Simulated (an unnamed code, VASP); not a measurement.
Two plane-wave programs on NbW2

Contents of INCAR:

```
SYSTEM = NbW2
PREC = Accurate
ENCUT = 600
EDIFF = 1E-6
ISMEAR = 0
SIGMA = 0.1
LREAL = .FALSE.
LASPH = .TRUE.
NELM = 80
ALGO = Normal
ISIF = 3
LWAVE = .FALSE.
LCHARG = .FALSE.
GGA = PE
IBRION = 2
NSW = 90
EDIFFG = -0.04
```

Contents of KPOINTS:

```
regular mesh
0
G
  8 8 8
  0 0 0
```

File POSCAR:

```
NbW2
1.0
   -1.6759547065      1.6759547065      4.1113263894
    1.6759547065     -1.6759547065      4.1113263894
    1.6759547065      1.6759547065     -4.1113263894
Nb W
1 2
Direct
    0.0000000000      0.0000000000      0.0000000000
    0.6650000000      0.6650000000      0.0000000000
    0.3350000000      0.3350000000      0.0000000000
```

Input for the unnamed code:

```yaml
crystal:
  lattice:
    - [-1.6759547065, 1.6759547065, 4.1113263894]
    - [1.6759547065, -1.6759547065, 4.1113263894]
    - [1.6759547065, 1.6759547065, -4.1113263894]
  atoms:
    - { symbol: Nb, position: [0.0, 0.0, 0.0] }
    - { symbol: W, position: [0.665, 0.665, 0.0] }
    - { symbol: W, position: [0.335, 0.335, 0.0] }
basis:
  ecutwfc: 420
kpoints:
  mp_grid: { grid: [8, 8, 8] }
hamiltonian:
  xc: pbe
scf:
  occupations: { method: gaussian, width: 0.1 }
  lower_state_search: "off"
output:
  forces: true
  stress: true
  eigenvalues: true
relax:
  adjacent_minimum: "off"
  f_tol: 0.04
  max_steps: 70
  cell: { stress_tol: 0.4 }
```

Alike in both runs: task relaxation of cell and atoms; functional PBE; k mesh 8 × 8 × 8; occupations gaussian, width 0.1 eV; no spin polarisation.

|  | VASP | unnamed code |
| --- | --- | --- |
| version | VASP 6.6.1 | unnamed code |
| potentials or method | VASP PAW PBE potentials, release 64 (Nb_sv, W_sv) | scalar-relativistic, plane waves, PAW |
| plane-wave cutoff (eV) | 600 | 420 |
| valence electrons in the cell | 41 | 41 |

```csv
,VASP,unnamed code,unnamed code less VASP
"gap on the k mesh at the Fermi level, each at its own relaxed structure (eV)",none,none,-
relaxed volume (Å³/atom),16.71,16.71,-0.001
relaxed length of the cell vector where the two differ most in proportion (Å),5.350,5.348,-0.0015
```

A gap of «none» marks a metal or a gap that the smearing closes.

Spin-orbit coupling is off throughout.

How long it took:

- unnamed code: 14 s of wall time on 1 thread of an Intel Xeon 6975P-C (Granite Rapids), started by `dft run input.yaml --threads 1 --pin off --max-ram 2560MiB --backend cpu --events-out ev --progress --plain --runs-dir out`.

Each time is that of a single run on a host shared with other jobs, which can slow it. The unnamed code's time covers its whole relaxation, of 7 steps. The unnamed code was a development build.
